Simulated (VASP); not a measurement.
Here is a VASP 6.6.1 calculation.

INCAR

```
PREC = Accurate
ENCUT = 600
EDIFF = 1E-6
ISMEAR = 0
SIGMA = 0.1
LREAL = F
LASPH = T
NELM = 120
ALGO = Normal
ISIF = 2
LWAVE = F
LCHARG = T
GGA = PE
LVHAR = T
NBANDS = 73
GGA_COMPAT = F
KPAR = 4
```

File KPOINTS:

```
Automatic mesh
0
Gamma
  7 7 5
```

Contents of POSCAR:

```
Cu3AgIr2Pd4Pt2
1.0
   -3.8557070000     -3.8634510000     -0.0191440000
    0.0141510000      3.8684440000      3.9261610000
   -3.8671150000      3.8557160000     -3.9275840000
Cu Pd Ag Ir Pt
3 4 1 2 2
Direct
    0.8292857664      0.1648649807      0.6677718899
    0.6656789869      0.3304502602      0.3354238145
    0.4991498114      0.4949631654      0.9985589274
    0.5049238995      0.9973170408      0.9968726861
    0.3282482525      0.1664025684      0.6688376541
    0.0019391490      0.4934293577      0.9979845265
    0.1625406557      0.8285099785      0.3339629796
    0.6639683157      0.8304964839      0.3328629610
    0.0060750871      0.9966700377      0.0025251650
    0.3229737008      0.6613007961      0.6628852050
    0.1653350794      0.3291473727      0.3309363452
    0.8249948416      0.6653550419      0.6741770562
```

Potentials or basis: VASP PAW PBE potentials, release 64 (Cu, Pd, Ag, Ir, Pt).

Run with:

```sh
$ cat potpaw_PBE.64/Cu/POTCAR potpaw_PBE.64/Pd/POTCAR potpaw_PBE.64/Ag/POTCAR potpaw_PBE.64/Ir/POTCAR potpaw_PBE.64/Pt/POTCAR > POTCAR
$ mpirun -np 4 vasp_std > vasp.out
```

Problem. What does it give for the band gap on the k mesh?

Solution. Zero (bands 61 and 62 overlap by 0.71 eV).

Problem. What does it give for the largest force?

Solution. 0.152 eV/Å.

Forces in eV/Å, atoms in the order of the input:
```
Cu   0.027  0.017  0.035
Cu   0.008  0.006  0.010
Cu  -0.030 -0.022 -0.025
Pd  -0.017 -0.019  0.082
Pd  -0.024 -0.010  0.101
Pd   0.019 -0.011 -0.089
Pd  -0.009  0.000 -0.004
Ag   0.011 -0.006  0.006
Ir  -0.086  0.087 -0.025
Ir   0.113 -0.093  0.006
Pt   0.026 -0.010  0.037
Pt  -0.038  0.061 -0.134
```

Caveat: spin-orbit coupling is left out, which moves the levels of the heavy elements.

Time and hardware: the PBE single point behind this (12 atoms in its input) took 26 min on 4 MPI ranks of virtual AMD Turin. The host was shared with other jobs.
